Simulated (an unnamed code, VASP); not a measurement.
## One calculation of WSeS, two programs

```xyz
3
Lattice="3.1236 0.0000 0.0000 -1.5618 2.7051 0.0000 0.0000 0.0000 24.5400" Properties=species:S:1:pos:R:3 pbc="T T T"
S     0.0000    0.0000   13.6050
W     0.0000    1.8034   15.1612
Se    0.0000    0.0000   16.8970
```

Alike in both runs: task single point; functional PBEsol; dispersion D3(BJ); k mesh 12 × 12 × 1; occupations gaussian, width 0.04 eV; no spin polarisation.

|  | VASP | unnamed code |
| --- | --- | --- |
| version | VASP 6.6.1 | unnamed code |
| potentials or method | VASP PAW PBE potentials, release 64 (S, W_sv, Se), cutoff 400 eV | scalar-relativistic, plane waves, PAW |
| valence electrons in the cell | 26 | 36 |

```csv
,VASP,unnamed code,unnamed code less VASP
gap on the k mesh at the Fermi level (eV),1.70,1.70,-0.001
least direct gap on the mesh (eV),2.22,2.22,-0.001
rms of the force components (eV/Å),0.057,0.051,-0.0061
```

VASP's potentials were made for PBE, not for PBEsol. Atom by atom the forces differ by 0.028 eV/Å (rms over components). VASP's potentials hold 26 valence electrons a cell and the unnamed code's 36, so a difference there can come from the potentials and not from the codes.

Neither program's run includes spin-orbit coupling.

How long it took:

|  | VASP | unnamed code |
| --- | --- | --- |
| wall time | not given | 4.7 s |
| run on | 1 core | 2 threads |
| processor | Intel Xeon Platinum 8488C (Sapphire Rapids) | Intel Xeon Platinum 8488C (Sapphire Rapids) |
| launch command | `mpirun -np 1 vasp_std > vasp.out` | `dft run input.yaml --threads 2 --pin off --max-ram 5120MiB --backend cpu --events-out ev --progress --plain --runs-dir out` |

Each run was timed once on a shared host, so it is rough. A time includes anything else that the run computed. The unnamed code was a development build. These times show the scale of the cost.
